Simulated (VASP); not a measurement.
# K3Ta4SnO12 in VASP: a series of runs

The runs below take K3Ta4SnO12 through single point, with r2SCAN.

Program: VASP 6.6.1. These are calculated values, not measurements. Logs are shortened: lines on timing, memory, paths and dates and some standing lists are left out, and cuts for length are marked.

**1. The cell of the first run**

The cell holds a repeated cell, 40 atoms: a = 7.971 Å, b = 7.971 Å, c = 7.971 Å, α = 90.00°, β = 90.00°, γ = 90.00°.

**2. Single point, r2SCAN**

Input file POSCAR:

```
K3Ta4SnO12
1.0
    7.9708780000      0.0000000000      0.0000000000
    0.0000000000      7.9708780000      0.0000000000
    0.0000000000      0.0000000000      7.9708780000
K Sn Ta O
6 2 8 24
Direct
    0.0005040000      0.9967870000      0.0004740000
    0.0004570000      0.5008920000      0.0003970000
    0.0000380000      0.4929660000      0.4996260000
    0.5004840000      0.0008150000      0.0003590000
    0.5000300000      0.9930660000      0.4997590000
    0.5005340000      0.4968560000      0.0006290000
    0.0018960000      0.9464020000      0.4995090000
    0.5019440000      0.4464110000      0.5004090000
    0.2464300000      0.2466060000      0.2469760000
    0.2464140000      0.2448550000      0.7519430000
    0.2533720000      0.7458410000      0.2474210000
    0.2544190000      0.7451910000      0.7534750000
    0.7533510000      0.2459020000      0.2475240000
    0.7544220000      0.2450670000      0.7535900000
    0.7464910000      0.7466340000      0.2468650000
    0.7463760000      0.7448230000      0.7519480000
    0.2522120000      0.2524960000      0.9996420000
    0.2603580000      0.2608990000      0.5002430000
    0.2491990000      0.7513820000      0.9993850000
    0.2387460000      0.7641930000      0.4991330000
    0.7491810000      0.2512630000      0.9993880000
    0.7387190000      0.2641270000      0.4992600000
    0.7521780000      0.7524260000      0.9996970000
    0.7604220000      0.7608900000      0.5002230000
    0.9992660000      0.2510770000      0.2502900000
    0.9996730000      0.2519860000      0.7514950000
    0.9997290000      0.7638160000      0.2565960000
    0.9993120000      0.7653980000      0.7422830000
    0.4997140000      0.2637360000      0.2566890000
    0.4993440000      0.2654990000      0.7423340000
    0.4992780000      0.7511270000      0.2502940000
    0.4996240000      0.7519380000      0.7514470000
    0.2516130000      0.0035140000      0.2482370000
    0.2522100000      0.0026250000      0.7494320000
    0.2439490000      0.5029730000      0.2489230000
    0.2441910000      0.5033880000      0.7469480000
    0.7440160000      0.0029450000      0.2489730000
    0.7441380000      0.0033260000      0.7469590000
    0.7516290000      0.5034970000      0.2482590000
    0.7521030000      0.5025380000      0.7494210000
```

Input file INCAR.step1:

```
PREC = Accurate
ENCUT = 520
ISMEAR = -1
SIGMA = 0.05
LREAL = Auto
LASPH = True
NELM = 80
ISYM = 0
NBANDS = 183
GGA = PE
ALGO = Normal
EDIFF = 1E-4
LWAVE = True
LCHARG = False
```

Input file INCAR.step2:

```
PREC = Accurate
ENCUT = 520
EDIFF = 1E-7
ISMEAR = -1
SIGMA = 0.05
LREAL = Auto
LASPH = True
NELM = 80
ALGO = Normal
ISIF = 2
LWAVE = False
LCHARG = False
METAGGA = R2SCAN
LMIXTAU = True
ISYM = 0
NBANDS = 183
ISTART = 1
```

Input file KPOINTS:

```
Automatic mesh
0
Gamma
  1 1 1
  0.25 0.25 0.25
```

Potentials or basis: VASP PAW PBE potentials, release 64 (K_sv, Sn_d, Ta_pv, O).

The run is started by

```
> cat potpaw_PBE.64/K_sv/POTCAR potpaw_PBE.64/Sn_d/POTCAR potpaw_PBE.64/Ta_pv/POTCAR potpaw_PBE.64/O/POTCAR > POTCAR
> cp INCAR.step1 INCAR
> mpirun -np 1 vasp_std > vasp.out
> cp INCAR.step2 INCAR
> mpirun -np 1 vasp_std > vasp.out
```

OUTCAR:

```text
PREC = Accurate
   ENCUT = 520
   EDIFF = 1E-7
   ISMEAR = -1
   LREAL = Auto
   LASPH = True
   NELM = 80
   ISIF = 2
   METAGGA = R2SCAN
   ISYM = 0
   ISTART = 1

 ion  position               nearest neighbor table
   1  0.001  0.997  0.000-  27 2.76  28 2.76  23 2.78  19 2.78  33 2.81  34 2.83  25 2.84  26 2.84
                            37 2.85  21 2.85  17 2.86  38 2.87  14 3.41   9 3.42  10 3.42  13 3.42
   2  0.000  0.501  0.000-  35 2.77  39 2.80  36 2.80  26 2.81  19 2.81  40 2.81  25 2.82  23 2.82
                            17 2.82  21 2.82  11 3.43  12 3.43  15 3.43  16 3.44   9 3.44  14 3.45
   3  0.000  0.493  0.500-  22 2.77  25 2.77  36 2.77  26 2.78  18 2.78  35 2.79  40 2.81  39 2.82
                            24 2.87  20 2.88   9 3.43  13 3.43  10 3.44  14 3.44  16 3.49  11 3.49
   4  0.500  0.001  0.000-  37 2.77  33 2.80  38 2.80  32 2.81  21 2.81  34 2.81  31 2.82  17 2.82
                            23 2.82  19 2.82  14 3.43  13 3.43   9 3.44  10 3.44  15 3.44  12 3.45
   5  0.500  0.993  0.500-  20 2.77  31 2.77  38 2.77  32 2.78  24 2.78  37 2.79  34 2.81  33 2.82
                            18 2.86  22 2.88  15 3.43  11 3.43  16 3.44  12 3.44  10 3.49  13 3.49
   6  0.501  0.497  0.001-  29 2.76  30 2.76  17 2.78  21 2.79  39 2.81  40 2.83  31 2.84  32 2.84
                            35 2.85  19 2.85  23 2.86  36 2.88  12 3.41  15 3.41  16 3.42  11 3.42
   7  0.002  0.946  0.500-  20 2.38  28 2.41  27 2.42  24 2.43  34 2.85  33 2.86  11 3.26  12 3.27
                            15 3.28  16 3.28   3 3.61  10 3.68
   8  0.502  0.446  0.500-  22 2.38  30 2.41  29 2.43  18 2.43  40 2.85  13 3.26  14 3.27  10 3.28
                             9 3.28   5 3.61  16 3.67
   9  0.246  0.247  0.247-  33 1.94  25 1.97  17 1.97  29 2.02  18 2.03  35 2.04   8 3.28   1 3.42
                             3 3.43   4 3.44   2 3.44   6 3.45   5 3.50
  10  0.246  0.245  0.752-  34 1.93  26 1.97  17 1.98  18 2.01  30 2.02  36 2.06   8 3.28   1 3.42
                             4 3.44   3 3.44   2 3.45   6 3.47   5 3.49   7 3.68
  11  0.253  0.746  0.247-  35 1.94  31 1.96  19 1.98  20 2.02  27 2.03  33 2.05   7 3.26   6 3.42
                             2 3.43   5 3.43   4 3.45   1 3.46   3 3.49
  12  0.254  0.745  0.753-  36 1.93  32 1.96  19 1.96  20 2.04  28 2.04  34 2.05   7 3.27   6 3.41
                             2 3.43   5 3.44   4 3.45   1 3.46   3 3.50
  13  0.753  0.246  0.248-  37 1.94  25 1.96  21 1.98  22 2.02  29 2.03  39 2.05   8 3.26   1 3.42
                             4 3.43   3 3.43   2 3.45   6 3.45   5 3.49
  14  0.754  0.245  0.754-  38 1.93  26 1.96  21 1.96  22 2.04  30 2.04  40 2.05   8 3.27   1 3.41
                             4 3.43   3 3.44   2 3.45   6 3.46   5 3.50
  15  0.746  0.747  0.247-  39 1.94  31 1.97  23 1.97  27 2.02  24 2.03  37 2.04   7 3.28   6 3.41
                             5 3.43   2 3.43   4 3.44   1 3.45   3 3.50
  16  0.746  0.745  0.752-  40 1.93  32 1.97  23 1.98  24 2.01  28 2.02  38 2.06   7 3.28   6 3.42
                             2 3.44   5 3.44   4 3.45   1 3.47   3 3.49   8 3.67
  17  0.252  0.252  1.000-   9 1.97  10 1.98   6 2.78   4 2.82   2 2.82   1 2.86
  18  0.260  0.261  0.500-  10 2.01   9 2.03   8 2.43   3 2.78   5 2.86
  19  0.249  0.751  0.999-  12 1.96  11 1.98   1 2.78   2 2.81   4 2.82   6 2.85
  20  0.239  0.764  0.499-  11 2.02  12 2.04   7 2.38   5 2.77   3 2.88
  21  0.749  0.251  0.999-  14 1.96  13 1.98   6 2.79   4 2.81   2 2.82   1 2.85
  22  0.739  0.264  0.499-  13 2.02  14 2.04   8 2.38   3 2.77   5 2.88
  23  0.752  0.752  1.000-  15 1.97  16 1.98   1 2.78   2 2.82   4 2.82   6 2.86
  24  0.760  0.761  0.500-  16 2.01  15 2.03   7 2.43   5 2.78   3 2.87
  25  0.999  0.251  0.250-  13 1.96   9 1.97   3 2.77   2 2.82   1 2.84
  26  1.000  0.252  0.751-  14 1.96  10 1.97   3 2.78   2 2.81   1 2.84
  27  1.000  0.764  0.257-  15 2.02  11 2.03   7 2.42   1 2.76
  28  0.999  0.765  0.742-  16 2.02  12 2.04   7 2.41   1 2.76
  29  0.500  0.264  0.257-   9 2.02  13 2.03   8 2.43   6 2.76
  30  0.499  0.265  0.742-  10 2.02  14 2.04   8 2.41   6 2.76
  31  0.499  0.751  0.250-  11 1.96  15 1.97   5 2.77   4 2.82   6 2.84
  32  0.500  0.752  0.751-  12 1.96  16 1.97   5 2.78   4 2.81   6 2.84
  33  0.252  0.004  0.248-   9 1.94  11 2.05   4 2.80   1 2.81   5 2.82   7 2.86
  34  0.252  0.003  0.749-  10 1.93  12 2.05   5 2.81   4 2.81   1 2.83   7 2.85
  35  0.244  0.503  0.249-  11 1.94   9 2.04   2 2.77   3 2.79   6 2.85
  36  0.244  0.503  0.747-  12 1.93  10 2.06   3 2.77   2 2.80   6 2.88
  37  0.744  0.003  0.249-  13 1.94  15 2.04   4 2.77   5 2.79   1 2.85
  38  0.744  0.003  0.747-  14 1.93  16 2.06   5 2.77   4 2.80   1 2.87
  39  0.752  0.503  0.248-  15 1.94  13 2.05   2 2.80   6 2.81   3 2.82
  40  0.752  0.503  0.749-  16 1.93  14 2.05   3 2.81   2 2.81   6 2.83   8 2.85

IMPORTANT INFORMATION: All symmetrisations will be switched off!
NOSYMM: (Re-)initialisation of all symmetry stuff for point group C_1.

----------------------------------------------------------------------------------------

                                     Primitive cell

  volume of cell :     506.4289

  direct lattice vectors                    reciprocal lattice vectors
     7.970878000  0.000000000  0.000000000     0.125456694  0.000000000  0.000000000
     0.000000000  7.970878000  0.000000000     0.000000000  0.125456694  0.000000000
     0.000000000  0.000000000  7.970878000     0.000000000  0.000000000  0.125456694

  length of vectors
     7.970878000  7.970878000  7.970878000     0.125456694  0.125456694  0.125456694
[... 108 lines left out ...]
 ===========================================

 Found      4 irreducible k-points:

 Following reciprocal coordinates:
            Coordinates               Weight
  0.250000  0.250000  0.250000      2.000000
 -0.250000  0.250000  0.250000      2.000000
 -0.250000 -0.250000  0.250000      2.000000
  0.250000 -0.250000  0.250000      2.000000
   k-points           NKPTS =      4   k-points in BZ     NKDIM =      4   number of bands    NBANDS=    183
   number of dos      NEDOS =    301   number of ions     NIONS =     40
   total plane-waves  NPLWV = 216000
   dimension x,y,z NGX =    60 NGY =   60 NGZ =   60
   dimension x,y,z NGXF=   120 NGYF=  120 NGZF=  120
   ions per type =               6   2   8  24
   NGX,Y,Z   is equivalent  to a cutoff of  12.51, 12.51, 12.51 a.u.
   NGXF,Y,Z  is equivalent  to a cutoff of  25.03, 25.03, 25.03 a.u.
 SYSTEM =  unknown system
   PREC   = accura    normal or accurate (medium, high low for compatibility)
   ISTART =      1    job   : 0-new  1-cont  2-samecut
   ICHARG =      0    charge: 1-file 2-atom 10-const
   ISPIN  =      1    spin polarized calculation?
   LNONCOLLINEAR =      F non collinear calculations
   LSORBIT =      F    spin-orbit coupling
   LASPH  =      T    aspherical Exc in radial PAW
   ENCUT  =  520.0 eV  38.22 Ry    6.18 a.u.  14.82 14.82 14.82*2*pi/ulx,y,z
   NELM   =     80;   NELMIN=  2; NELMDL=  0     # of ELM steps
   EDIFF  = 0.1E-06   stopping-criterion for ELM
   LREAL  =      T    real-space projection
   EDIFFG = 0.1E-05   stopping-criterion for IOM
   NSW    =      0    number of steps for IOM
   IBRION =     -1    ionic relax: 0-MD 1-quasi-New 2-CG
   NFREE  =      0    steps in history (QN), initial steepest desc. (CG)
   ISIF   =      2    stress and relaxation
   ISYM   =      0    0-nonsym 1-usesym 2-fastsym
   POTIM  = 0.5000    time-step for ionic-motion
   TEBEG  =    0.0;   TEEND  =   0.0 temperature during run
   PSTRESS=    0.0 pullay stress
   NELECT =     314.0000    total number of electrons
   NUPDOWN=      -1.0000    fix difference up-down
   EMIN   =  10.00;   EMAX   =-10.00  energy-range for DOS
   EFERMI =   0.00;   METHOD = LEGACY
   ISMEAR =    -1;   SIGMA  =   0.05  broadening in eV -4-tet -1-fermi 0-gaus
   EFERMI_NEDOS =   21; number of points for ismear=-14 and -15
   IALGO  =     38    algorithm
   IMIX   =      4    mixing-type and parameters
     AMIX     =   0.40;   BMIX     =  1.00
     AMIX_MAG =   1.60;   BMIX_MAG =  1.00
  volume/ion in A,a.u.               =      12.66        85.44
  Fermi-wavevector in a.u.,A,eV,Ry     =   1.395978  2.638016 26.514413  1.948754
  Thomas-Fermi vector in A             =   2.519377
   LORBIT       =      0    0 simple, 1 ext, 2 COOP (PROOUT), +10 PAW based schemes
   METAGGA = R2SCAN    functional components
   LHFCALC =     F    Hartree Fock is set to
   AEXX    =    0.0000 exact exchange contribution
   IVDW    =     0    specifies the selected vdW correction
   LEPSILON=     F    determine dielectric tensor
   LRPA    =     F    only Hartree local field effects (RPA)
 non-spin polarized calculation
  energy-cutoff  :      520.00
  volume of cell :      506.43
 maximum number of plane-waves:     13601
   NGX = 29   NGY = 29   NGZ = 29

 number of electron     313.9999983 magnetization

 Free energy of the ion-electron system (eV)
  ---------------------------------------------------
  ext. energy  EPLUGINS =         0.00000000
  ---------------------------------------------------
  free energy    TOTEN  =      -726.68746807 eV

  energy without entropy =     -726.51090167  energy(sigma->0) =     -726.59918487

 E-fermi :   5.8320     XC(G=0): -11.7378

 val. band max:        5.8100894256   @ k =   0.2500  -0.2500   0.2500
 cond. band min:       5.8971564478   @ k =   0.2500  -0.2500   0.2500
 fundamental gap:      0.0870670223
 Fermi energy:         5.8319601127

 k-point     1 :       0.2500    0.2500    0.2500
  band No.  band energies     occupation
      1     -32.7511      2.00000
      2     -32.7470      2.00000
      3     -32.7335      2.00000
      4     -32.7292      2.00000
      5     -32.6988      2.00000
      6     -32.6967      2.00000
[... 677 lines left out ...]
    168       7.5394      0.00000
    169       7.5895      0.00000
 [bands above 169 left out]

------------------------ aborting loop because EDIFF is reached ----------------------------------------

  FORCE on cell =-STRESS in cart. coord.  units (eV):
  Direction    XX          YY          ZZ          XY          YZ          ZX
  --------------------------------------------------------------------------------------
  -------------------------------------------------------------------------------------
  Total       16.8411912     13.0728328     16.6825788     -0.0027265      0.0415434      0.0130214
  in kB       53.2800842     41.3582165     52.7782858     -0.0086256      0.1314300      0.0411955
  external PRESSURE =      49.1388622 kB  Pullay stress =       0.0000000 kB

 VOLUME and BASIS-vectors are now :
 -----------------------------------------------------------------------------
  energy-cutoff  :      520.00
  volume of cell :      506.43
      direct lattice vectors                 reciprocal lattice vectors
     7.970878000  0.000000000  0.000000000     0.125456694  0.000000000  0.000000000
     0.000000000  7.970878000  0.000000000     0.000000000  0.125456694  0.000000000
     0.000000000  0.000000000  7.970878000     0.000000000  0.000000000  0.125456694

 POSITION                                       TOTAL-FORCE (eV/Angst)
 -----------------------------------------------------------------------------------
      0.00402      7.94527      0.00378        -0.017480      0.023618     -0.019300
      0.00364      3.99255      0.00316        -0.026873      0.010788     -0.020311
      0.00030      3.92937      3.98246        -0.006347      0.022028     -0.000610
      3.98930      0.00650      0.00286        -0.028509      0.016389     -0.014806
      3.98568      7.91561      3.98352        -0.005564      0.018176     -0.007590
      3.98970      3.96038      0.00501        -0.018932      0.019473     -0.019189
[... 32 lines left out ...]
      5.99114      4.01331      1.97884         0.059997     -0.089095      0.037905
      5.99492      4.00567      5.97354         0.037925      0.024379      0.008554
 -----------------------------------------------------------------------------------
    total drift:                                0.020871     -0.056525     -0.019446

  FREE ENERGIE OF THE ION-ELECTRON SYSTEM (eV)
  ---------------------------------------------------
  free  energy   TOTEN  =      -726.6874680729 eV

  energy  without entropy=     -726.5109016690  energy(sigma->0) =     -726.59918487
```

Wall time 36 min (1 thread of Intel Xeon Platinum 8375C at 2.90GHz (Ice Lake), shared host); peak memory 0.7 GiB.

What came out:

* Free energy: -726.6875 eV
* Pressure: 4.9 GPa
* Largest force: 0.217 eV/Å
* Band gap on the k mesh: 0.09 eV

Forces on the atoms (eV/Å):
```
K   -0.017  0.024 -0.019
K   -0.027  0.011 -0.020
K   -0.006  0.022 -0.001
K   -0.029  0.016 -0.015
K   -0.006  0.018 -0.008
K   -0.019  0.019 -0.019
Sn   0.011 -0.079  0.056
Sn   0.013 -0.074  0.035
Ta  -0.145 -0.077 -0.099
Ta  -0.054  0.099  0.171
Ta   0.173  0.026 -0.125
Ta  -0.069 -0.030 -0.039
Ta   0.142  0.031 -0.128
Ta  -0.037 -0.029 -0.043
Ta  -0.182 -0.090 -0.075
Ta  -0.022  0.102  0.149
O   -0.018 -0.001 -0.036
O    0.106  0.066 -0.122
O   -0.044 -0.008  0.052
O   -0.127  0.034  0.079
O   -0.044 -0.006  0.066
O   -0.124  0.036  0.070
O   -0.017  0.001 -0.053
O    0.106  0.065 -0.123
O    0.023  0.017 -0.052
O    0.004 -0.029 -0.029
O   -0.053  0.045  0.104
O    0.046 -0.001 -0.076
O   -0.053  0.043  0.100
O    0.044  0.000 -0.081
O    0.025  0.016 -0.055
O    0.014 -0.027 -0.029
O    0.054 -0.090  0.041
O    0.040  0.017  0.008
O    0.048  0.002  0.051
O    0.048 -0.054  0.082
O    0.053  0.005  0.051
O    0.044 -0.055  0.087
O    0.060 -0.089  0.038
O    0.038  0.024  0.009
```

Stress tensor (GPa, compression positive):
```
5.33 0.00 0.00
0.00 4.14 0.01
0.00 0.01 5.28
```

Levels at points of the mesh, in eV from the valence-band top:
```
           k point  band 153  band 154  band 155  band 156  band 157  band 158  band 159  band 160  band 161  band 162
(0.25, 0.25, 0.25)     -3.93     -3.89     -3.56     -3.11     -0.02      0.09      0.16      0.17      0.21      0.22
```

Caveat: the PAW data sets were made with another functional, which shifts forces and pressure a little; spin-orbit coupling is left out, which moves the levels of the heavy elements.

[end of part 1 of 2]
